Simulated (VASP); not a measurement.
Here is a VASP 6.6.1 calculation.

The input INCAR:

```
SYSTEM = Nb
ALGO = Normal
EDIFF = 1E-6
ENCUT = 500
GGA = PE
GGA_COMPAT = .FALSE.
ISIF = 2
ISMEAR = -1
LASPH = .TRUE.
LCHARG = .TRUE.
LELF = .TRUE.
LREAL = .FALSE.
LVHAR = .TRUE.
LWAVE = .FALSE.
NBANDS = 12
NELM = 120
PREC = Accurate
SIGMA = 0.05
```

KPOINTS

```
k-points
0
G
  17 17 17
  0 0 0
```

POSCAR

```
Nb
1.0
    0.0000000000      2.1093293370      2.1093293370
    2.1093293370      0.0000000000      2.1093293370
    2.1093293370      2.1093293370      0.0000000000
Nb
1
Direct
    0.0000000000      0.0000000000      0.0000000000
```

Potentials or basis: VASP PAW PBE potentials, release 64 (Nb_sv).

Command:

```sh
$ cat potpaw_PBE.64/Nb_sv/POTCAR > POTCAR
$ mpirun -np 1 vasp_std > vasp.out
```

(1) Predict the pressure.

(2) What does it give for the band gap on the k mesh?

## Answers

(1) -0.4 GPa.

(2) zero (an odd number of electrons rules out a gap without spin polarisation).

Time and hardware: the PBE single point behind this took 30 s on one MPI rank of Intel Xeon (Emerald Rapids). The host was shared with other jobs, which can slow a run.
